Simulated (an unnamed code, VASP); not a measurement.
# Ba3Sn in VASP and in the unnamed code

```xyz
4
Lattice="-2.7373 2.7373 5.6713 2.7373 -2.7373 5.6713 2.7373 2.7373 -5.6713" Properties=species:S:1:pos:R:3 pbc="T T T"
Ba    0.0000    0.0000    5.6713
Ba    2.7373    0.0000    2.8356
Ba    0.0000    2.7373    2.8356
Sn    0.0000    0.0000    0.0000
```

Alike in both runs: functional PBE; k mesh 6 × 6 × 6; occupations gaussian, width 0.1 eV; no spin polarisation.

The unnamed code relaxed the structure, and its values are those at the end. VASP's run is a single point on that final structure, the one shown.

|  | VASP | unnamed code |
| --- | --- | --- |
| version | VASP 6.6.1 | unnamed code |
| potentials or method | VASP PAW PBE potentials, release 64 (Ba_sv, Sn_d) | scalar-relativistic, plane waves, PAW |
| plane-wave cutoff (eV) | 520 | 420 |
| valence electrons in the cell | 44 | 44 |

VASP gave:

```
gap on the k mesh at the Fermi level (eV) : none
pressure (GPa)                            : 0.4
```

What did the unnamed code give for the same quantities?

gap on the k mesh at the Fermi level (eV): none; pressure (GPa): 0.1.

A gap of «none» marks a metal or a gap that the smearing closes.

Neither program's run includes spin-orbit coupling.

How long it took:

|  | VASP | unnamed code |
| --- | --- | --- |
| wall time | not given | 43 s |
| run on | 1 core | 1 thread |
| processor | Intel Xeon Platinum 8259CL (Skylake/Cascade Lake) | Arm Neoverse V2 |
| launch command | `mpirun -np 1 vasp_std > vasp.out` | `dft run input.yaml --threads 1 --pin off --max-ram 2560MiB --backend cpu --events-out ev --progress --plain --runs-dir out` |

Each time is that of a single run on a host shared with other jobs, which can slow it. The unnamed code's time covers its whole relaxation, of 5 steps. The unnamed code was a development build. These times show the scale of the cost.
